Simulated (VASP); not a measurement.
# Al2Au in VASP: notebook, part 2 of 2

VASP 6.6.1.

## (4) Single point, PBEsol

INCAR reads:

```
ALGO     = Normal         # electronic algorithm
EDIFF    = 1E-6           # SCF threshold, eV
ENCUT    = 500            # plane-wave cutoff, eV
GGA      = PS             # functional
GGA_COMPAT= F            
ISIF     = 2              # what is computed and relaxed
ISMEAR   = 1              # smearing method
LASPH    = T              # aspherical terms in the spheres
LCHARG   = F              # write CHGCAR
LREAL    = F              # projectors in reciprocal space
LWAVE    = F              # write WAVECAR
NBANDS   = 16             # bands
NELM     = 120            # most SCF steps
PREC     = Accurate       # precision mode
SIGMA    = 0.1            # smearing width, eV
```

KPOINTS reads:

```
k-points
0
Gamma
  4 4 4
```

POSCAR reads:

```
Al2Au
1.0
    0.0000000000      3.0000000000      3.0000000000
    3.0000000000      0.0000000000      3.0000000000
    3.0000000000      3.0000000000      0.0000000000
Al Au
2 1
Direct
    0.2529886016      0.2500507397      0.2507696416
    0.7483415089      0.7462044486      0.7513052704
   -0.0001822058      0.0005129845     -0.0002842326
```

The run is started by

```bash
cat potpaw_PBE.64/Al/POTCAR potpaw_PBE.64/Au/POTCAR > POTCAR
mpirun -np 1 vasp_std > vasp.out
```

Wall time 28 s (1 thread of AMD EPYC (Zen 3), shared host); peak memory 0.16 GiB.

Results (log left out):

| Quantity | Value |
| --- | --- |
| Free energy | -13.4736 eV |
| Pressure | -0.8 GPa |
| Largest force | 0.075 eV/Å |
| Band gap on the k mesh | zero (an odd number of electrons rules out a gap without spin polarisation) |

Forces in eV/Å, atoms in the order of the input:
```
Al   0.013 -0.030  0.011
Al   0.016 -0.027  0.029
Au  -0.029  0.057 -0.039
```

Stress tensor (GPa, compression positive):
```
-0.77 -0.59 -0.27
-0.59 -0.78 -0.22
-0.27 -0.22 -0.77
```

Levels at points of the mesh, in eV from the Fermi level:
```csv
k point,band 6,band 7,band 8,band 9,band 10,band 11,band 12,band 13
"(0.00, 0.00, 0.00)",-6.02,1.92,2.54,2.56,2.60,3.56,3.57,3.57
"(0.50, 0.00, 0.00)",-5.90,-5.86,-0.05,0.02,2.91,3.24,3.43,3.50
"(0.00, 0.50, 0.00)",-5.90,-5.85,-0.05,0.03,2.91,3.24,3.43,3.50
"(0.00, 0.00, 0.50)",-5.90,-5.83,-0.04,0.04,2.90,3.23,3.41,3.49
"(0.50, 0.50, 0.50)",-5.90,-5.81,0.01,0.04,2.88,3.22,3.43,3.46
"(0.50, 0.50, 0.00)",-5.72,-5.41,-2.47,-2.47,0.92,1.67,7.30,9.45
"(0.00, 0.50, 0.50)",-5.72,-5.41,-2.47,-2.47,0.92,1.67,7.30,9.46
"(0.50, 0.00, 0.50)",-5.72,-5.41,-2.47,-2.47,0.92,1.67,7.30,9.46
```

Caveat: the k points lie up to 0.45 Å⁻¹ apart, too coarse for converged energies and pressures of a metal; the PAW data sets were made with another functional, which shifts forces and pressure a little; spin-orbit coupling is left out, which moves the levels of the heavy elements.

## (5) Single point, PBEsol

INCAR reads:

```
  PREC = Accurate
  ENCUT = 500
  EDIFF = 1E-6
  ISMEAR = 1
  SIGMA = 0.1
  LREAL = F
  LASPH = T
  NELM = 120
  ALGO = Normal
  ISIF = 2
  LWAVE = F
  LCHARG = T
  GGA = PS
  LELF = T
  LVHAR = T
  NBANDS = 16
  GGA_COMPAT = F
```

KPOINTS reads:

```
Automatic mesh
0
Gamma
  4 4 4
```

POSCAR reads:

```
Al2Au
1.0
    0.0000000000      3.0000000000      3.0000000000
    3.0000000000      0.0000000000      3.0000000000
    3.0000000000      3.0000000000      0.0000000000
Al Au
2 1
Direct
    0.2500000000      0.2500000000      0.2500000000
    0.7500000000      0.7500000000      0.7500000000
    0.0000000000      0.0000000000      0.0000000000
```

The run is started by

```bash
cat potpaw_PBE.64/Al/POTCAR potpaw_PBE.64/Au/POTCAR > POTCAR
mpirun -np 1 vasp_std > vasp.out
```

Wall time 8.5 s (1 thread of Intel Xeon 8481C, shared host); peak memory 0.17 GiB.

Results (log left out):

| Property | Result |
| --- | --- |
| Free energy | -13.4740 eV |
| Pressure | -0.8 GPa |
| Band gap on the k mesh | zero (an odd number of electrons rules out a gap without spin polarisation) |

Levels at points of the mesh, in eV from the Fermi level:
```
           k point  band 5  band 6  band 7  band 8  band 9  band 10  band 11  band 12
(0.00, 0.00, 0.00)   -6.02   -6.02    1.92    2.57    2.57     2.57     3.57     3.57
(0.50, 0.00, 0.00)   -5.90   -5.90   -5.84    0.00    0.00     2.90     3.24     3.45
(0.50, 0.50, 0.00)   -6.17   -5.72   -5.41   -2.47   -2.47     0.92     1.67     7.30
```

Caveat: the k points lie up to 0.45 Å⁻¹ apart, too coarse for converged energies and pressures of a metal; the PAW data sets were made with another functional, which shifts forces and pressure a little; spin-orbit coupling is left out, which moves the levels of the heavy elements.

## (6) Single point, PBEsol

INCAR reads:

```
PREC = Accurate
ENCUT = 500
EDIFF = 1E-6
ISMEAR = 1
SIGMA = 0.1
LREAL = False
LASPH = True
NELM = 120
ALGO = Normal
ISIF = 2
LWAVE = False
LCHARG = False
GGA = PS
NBANDS = 16
GGA_COMPAT = False
```

KPOINTS reads:

```
regular mesh
0
Gamma
  4 4 4
```

POSCAR reads:

```
Al2Au
1.0
    0.0000000000      3.0000000000      3.0000000000
    3.0000000000      0.0000000000      3.0000000000
    3.0000000000      3.0000000000      0.0000000000
Al Au
2 1
Direct
    0.2507473890      0.2500121368      0.2501927027
    0.7495855569      0.7490505099      0.7503266544
   -0.0000456087      0.0001284037     -0.0000711443
```

Potentials or basis: VASP PAW PBE potentials, release 64 (Al, Au).

The run is started by

```bash
cat potpaw_PBE.64/Al/POTCAR potpaw_PBE.64/Au/POTCAR > POTCAR
mpirun -np 1 vasp_std > vasp.out
```

OUTCAR:

```text
PREC = Accurate
   ENCUT = 500
   EDIFF = 1E-6
   ISMEAR = 1
   LREAL = False
   LASPH = True
   NELM = 120
   ISIF = 2
   GGA = PS

 ion  position               nearest neighbor table
   1  0.251  0.250  0.250-   3 2.60   3 2.60   3 2.60   3 2.60   2 2.99   2 3.00   2 3.00   2 3.00
                             2 3.00   2 3.01
   2  0.750  0.749  0.750-   3 2.59   3 2.60   3 2.60   3 2.60   1 2.99   1 3.00   1 3.00   1 3.00
                             1 3.00   1 3.01
   3  1.000  0.000  1.000-   2 2.59   1 2.60   2 2.60   1 2.60   1 2.60   2 2.60   1 2.60   2 2.60

  LATTYP: Found a face centered cubic cell.
 ALAT       =     6.0000000000

  Lattice vectors:

 A1 = (   0.0000000000,   3.0000000000,   3.0000000000)
 A2 = (   3.0000000000,   0.0000000000,   3.0000000000)
 A3 = (   3.0000000000,   3.0000000000,   0.0000000000)

Analysis of symmetry for initial positions (statically):
=====================================================================
 Subroutine PRICEL returns:
 Original cell was already a primitive cell.

 Routine SETGRP: Setting up the symmetry group for a
 face centered cubic supercell.

 Subroutine GETGRP returns: Found  1 space group operations
 (whereof  1 operations were pure point group operations)
 out of a pool of 48 trial point group operations.

The static configuration has the point symmetry C_1 .

Analysis of symmetry for dynamics (positions and initial velocities):
=====================================================================
 Subroutine PRICEL returns:
 Original cell was already a primitive cell.

 Routine SETGRP: Setting up the symmetry group for a
 face centered cubic supercell.

 Subroutine GETGRP returns: Found  1 space group operations
 (whereof  1 operations were pure point group operations)
 out of a pool of 48 trial point group operations.

The dynamic configuration has the point symmetry C_1 .

 Subroutine INISYM returns: Found  1 space group operations
 (whereof  1 operations are pure point group operations),
 and found     1 'primitive' translations

----------------------------------------------------------------------------------------

                                     Primitive cell

  volume of cell :      54.0000

  direct lattice vectors                    reciprocal lattice vectors
     0.000000000  3.000000000  3.000000000    -0.166666667  0.166666667  0.166666667
     3.000000000  0.000000000  3.000000000     0.166666667 -0.166666667  0.166666667
     3.000000000  3.000000000  0.000000000     0.166666667  0.166666667 -0.166666667

  length of vectors
     4.242640687  4.242640687  4.242640687     0.288675135  0.288675135  0.288675135

  position of ions in fractional coordinates (direct lattice)
     0.250747389  0.250012137  0.250192703
     0.749585557  0.749050510  0.750326654
     0.999954391  0.000128404  0.999928856

  ion indices of the primitive-cell ions
   primitive index   ion index
                 1           1
                 2           2
                 3           3

----------------------------------------------------------------------------------------

 KPOINTS: regular mesh

Automatic generation of k-mesh.
 Grid dimensions read from file:
 generate k-points for:    4    4    4

 Generating k-lattice:

  Cartesian coordinates                     Fractional coordinates (reciprocal lattice)
    -0.041666667  0.041666667  0.041666667     0.250000000  0.000000000  0.000000000
     0.041666667 -0.041666667  0.041666667     0.000000000  0.250000000  0.000000000
     0.041666667  0.041666667 -0.041666667     0.000000000  0.000000000  0.250000000

  Length of vectors
     0.072168784  0.072168784  0.072168784

  Shift w.r.t. Gamma in fractional coordinates (k-lattice)
     0.000000000  0.000000000  0.000000000

 Subroutine IBZKPT returns following result:
 ===========================================

 Found     36 irreducible k-points:

 Following reciprocal coordinates:
            Coordinates               Weight
  0.000000  0.000000  0.000000      1.000000
  0.250000  0.000000  0.000000      2.000000
  0.000000  0.250000  0.000000      2.000000
  0.000000  0.000000  0.250000      2.000000
  0.250000  0.250000  0.250000      2.000000
  0.500000  0.000000  0.000000      1.000000
[... 16 lines left out ...]
  0.250000  0.500000  0.500000      2.000000
  0.500000  0.000000  0.250000      2.000000
 [... further k-points ...]
   k-points           NKPTS =     36   k-points in BZ     NKDIM =     36   number of bands    NBANDS=     16
   number of dos      NEDOS =    301   number of ions     NIONS =      3
   total plane-waves  NPLWV =  32768
   dimension x,y,z NGX =    32 NGY =   32 NGZ =   32
   dimension x,y,z NGXF=    64 NGYF=   64 NGZF=   64
   ions per type =               2   1
   NGX,Y,Z   is equivalent  to a cutoff of  12.54, 12.54, 12.54 a.u.
   NGXF,Y,Z  is equivalent  to a cutoff of  25.08, 25.08, 25.08 a.u.
 SYSTEM =  unknown system
   PREC   = accura    normal or accurate (medium, high low for compatibility)
   ISTART =      0    job   : 0-new  1-cont  2-samecut
   ICHARG =      2    charge: 1-file 2-atom 10-const
   ISPIN  =      1    spin polarized calculation?
   LNONCOLLINEAR =      F non collinear calculations
   LSORBIT =      F    spin-orbit coupling
   LASPH  =      T    aspherical Exc in radial PAW
   ENCUT  =  500.0 eV  36.75 Ry    6.06 a.u.   7.74  7.74  7.74*2*pi/ulx,y,z
   NELM   =    120;   NELMIN=  2; NELMDL= -5     # of ELM steps
   EDIFF  = 0.1E-05   stopping-criterion for ELM
   LREAL  =      F    real-space projection
   EDIFFG = 0.1E-04   stopping-criterion for IOM
   NSW    =      0    number of steps for IOM
   IBRION =     -1    ionic relax: 0-MD 1-quasi-New 2-CG
   NFREE  =      0    steps in history (QN), initial steepest desc. (CG)
   ISIF   =      2    stress and relaxation
   ISYM   =      2    0-nonsym 1-usesym 2-fastsym
   POTIM  = 0.5000    time-step for ionic-motion
   TEBEG  =    0.0;   TEEND  =   0.0 temperature during run
   PSTRESS=    0.0 pullay stress
   NELECT =      17.0000    total number of electrons
   NUPDOWN=      -1.0000    fix difference up-down
   EMIN   =  10.00;   EMAX   =-10.00  energy-range for DOS
   EFERMI =   0.00;   METHOD = LEGACY
   ISMEAR =     1;   SIGMA  =   0.10  broadening in eV -4-tet -1-fermi 0-gaus
   EFERMI_NEDOS =   21; number of points for ismear=-14 and -15
   IALGO  =     38    algorithm
   IMIX   =      4    mixing-type and parameters
     AMIX     =   0.40;   BMIX     =  1.00
     AMIX_MAG =   1.60;   BMIX_MAG =  1.00
  volume/ion in A,a.u.               =      18.00       121.47
  Fermi-wavevector in a.u.,A,eV,Ry     =   1.113679  2.104547 16.875035  1.240280
  Thomas-Fermi vector in A             =   2.250266
   LORBIT       =      0    0 simple, 1 ext, 2 COOP (PROOUT), +10 PAW based schemes
   GGA     = PS    functional components
   LHFCALC =     F    Hartree Fock is set to
   AEXX    =    0.0000 exact exchange contribution
   IVDW    =     0    specifies the selected vdW correction
   LEPSILON=     F    determine dielectric tensor
   LRPA    =     F    only Hartree local field effects (RPA)
 non-spin polarized calculation
 Methfessel and Paxton  Order N= 1 SIGMA  =   0.10
  energy-cutoff  :      500.00
  volume of cell :       54.00
 maximum number of plane-waves:      1384
 NGX is ok and might be reduce to    32

 number of electron      17.0000001 magnetization

 Free energy of the ion-electron system (eV)
  ---------------------------------------------------
  ext. energy  EPLUGINS =         0.00000000
  ---------------------------------------------------
  free energy    TOTEN  =       -13.47398951 eV

  energy without entropy =      -13.46663960  energy(sigma->0) =      -13.47153954

 E-fermi :   8.0494     XC(G=0): -10.6359

 val. band max:        8.0402777235   @ k =   0.0000   0.0000   0.5000
 cond. band min:       8.0513702888   @ k =   0.5000   0.5000   0.5000
 fundamental gap:      0.0110925653
 Fermi energy:         8.0494094915

 k-point     1 :       0.0000    0.0000    0.0000
  band No.  band energies     occupation
      1      -2.8696      2.00000
      2       1.0705      2.00000
      3       1.0719      2.00000
      4       1.0752      2.00000
      5       2.0283      2.00000
      6       2.0284      2.00000
[... 433 lines left out ...]
      3       1.3404      2.00000
      4       1.5912      2.00000
      5       2.1610      2.00000
      6       2.1920      2.00000
[... 8 lines left out ...]
     15      17.1076      0.00000
     16      18.0342      0.00000

 [... further k-points ...]

------------------------ aborting loop because EDIFF is reached ----------------------------------------

  FORCE on cell =-STRESS in cart. coord.  units (eV):
  Direction    XX          YY          ZZ          XY          YZ          ZX
  --------------------------------------------------------------------------------------
  -------------------------------------------------------------------------------------
  Total       -0.2674995     -0.2675244     -0.2674567     -0.0500664     -0.0193871     -0.0240619
  in kB       -7.9366957     -7.9374368     -7.9354269     -1.4854678     -0.5752129     -0.7139162
  external PRESSURE =      -7.9365198 kB  Pullay stress =       0.0000000 kB

 VOLUME and BASIS-vectors are now :
 -----------------------------------------------------------------------------
  energy-cutoff  :      500.00
  volume of cell :       54.00
      direct lattice vectors                 reciprocal lattice vectors
     0.000000000  3.000000000  3.000000000    -0.166666667  0.166666667  0.166666667
     3.000000000  0.000000000  3.000000000     0.166666667 -0.166666667  0.166666667
     3.000000000  3.000000000  0.000000000     0.166666667  0.166666667 -0.166666667

 POSITION                                       TOTAL-FORCE (eV/Angst)
 -----------------------------------------------------------------------------------
      1.50061      1.50282      1.50228         0.003321     -0.007115      0.004311
      4.49813      4.49974      4.49591         0.003557     -0.006804      0.005488
      3.00017      5.99965      3.00025        -0.006878      0.013919     -0.009799
 -----------------------------------------------------------------------------------
    total drift:                                0.000001     -0.000001      0.000001

  FREE ENERGIE OF THE ION-ELECTRON SYSTEM (eV)
  ---------------------------------------------------
  free  energy   TOTEN  =       -13.4739895144 eV

  energy  without entropy=      -13.4666396030  energy(sigma->0) =      -13.47153954
```

Run time: 16 s. Hardware: 1 thread of Intel Xeon 8481C, shared host; peak memory 0.19 GiB.

Results:

- Free energy: -13.4740 eV
- Pressure: -0.8 GPa
- Largest force: 0.018 eV/Å
- Band gap on the k mesh: zero (an odd number of electrons rules out a gap without spin polarisation)

Forces in eV/Å, atoms in the order of the input:
```
Al   0.003 -0.007  0.004
Al   0.004 -0.007  0.005
Au  -0.007  0.014 -0.010
```

Caveat: the k points lie up to 0.45 Å⁻¹ apart, too coarse for converged energies and pressures of a metal; the PAW data sets were made with another functional, which shifts forces and pressure a little; spin-orbit coupling is left out, which moves the levels of the heavy elements.

## (7) Summary

```csv
cell,gap on the mesh (eV),pressure (GPa),largest force (eV/Å)
"as given, atomic positions A",none,-0.8,0.06
"as given, atomic positions B",none,-0.7,0.14
"as given, atomic positions C",none,-0.8,0.08
"as given, atomic positions D",none,-0.8,-
"as given, atomic positions E",none,-0.8,0.02
```

Alike in all rows: task single point; level PBEsol; potentials or basis VASP PAW PBE potentials, release 64 (Al, Au); no spin polarisation; k mesh 4 × 4 × 4; cutoff (eV) 500; smearing methfessel-paxton 0.1 eV.

Caveats: all runs use coarse meshes; the PAW data sets were made with another functional, which shifts forces and pressure a little; spin-orbit coupling is left out, which moves the levels of the heavy elements.

Total energies depend on the potentials used, so only differences within one code and one set of settings carry meaning.

The gap in the log of VASP goes by the Fermi energy; the results here count the filled bands.